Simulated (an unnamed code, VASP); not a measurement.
Fe: VASP beside the unnamed code

File INCAR:

```
SYSTEM = Fe
PREC = Accurate
ENCUT = 520
EDIFF = 1E-7
ISMEAR = -1
SIGMA = 0.1
LREAL = .False.
LASPH = .True.
NELM = 150
ALGO = Normal
ISIF = 2
LWAVE = .False.
LCHARG = .False.
MAGMOM = 0 0 0
LORBIT = 11
LSORBIT = .True.
GGA_COMPAT = .False.
LORBMOM = .True.
LMAXMIX = 4
NBANDS = 19
```

The input KPOINTS:

```
Automatic mesh
0
Gamma
  16 16 16
  0 0 0
```

POSCAR

```
Fe
1.0
   -1.3498227877      1.3498227877      1.3498227877
    1.3498227877     -1.3498227877      1.3498227877
    1.3498227877      1.3498227877     -1.3498227877
Fe
1
Direct
    0.0000000000      0.0000000000      0.0000000000
```

Input for the unnamed code:

```yaml
crystal:
  lattice:
    - [-1.3498227877, 1.3498227877, 1.3498227877]
    - [1.3498227877, -1.3498227877, 1.3498227877]
    - [1.3498227877, 1.3498227877, -1.3498227877]
  atoms:
    - { symbol: Fe, position: [0.0, 0.0, 0.0] }
hamiltonian:
  xc: lda
  pseudopotentials:
    kind: paw_fr
    paw:
      Fe: "pseudopotentials/Fe.paw"
basis:
  ecutwfc: 420
  fft_grid_basis: typed
kpoints:
  mp_grid: { grid: [16, 16, 16], shift: [0, 0, 0] }
magnetization:
  noncollinear: true
  spin_orbit: true
scf:
  occupations: { method: fermi_dirac, width: 0.1 }
```

Alike in both runs: task single point; functional LDA; k mesh 16 × 16 × 16; occupations fermi-dirac, width 0.1 eV; non-collinear spin, spin-orbit coupling.

|  | VASP | unnamed code |
| --- | --- | --- |
| version | VASP 6.6.1 | unnamed code |
| potentials or method | VASP PAW LDA potentials, release 64 (Fe), cutoff 520 eV | plane waves (420 eV) with PAW, fully relativistic with spin-orbit coupling |
| valence electrons in the cell | 8 | 16 |

```csv
,VASP,unnamed code,unnamed code less VASP
net moment per atom (μB),0.00,0.00,0.000
```

LDA's correlation is that of Perdew and Zunger in VASP and of Perdew and Wang (1992) in the unnamed code. VASP's potentials hold 8 valence electrons a cell and the unnamed code's 16, so a difference there can come from the potentials and not from the codes.
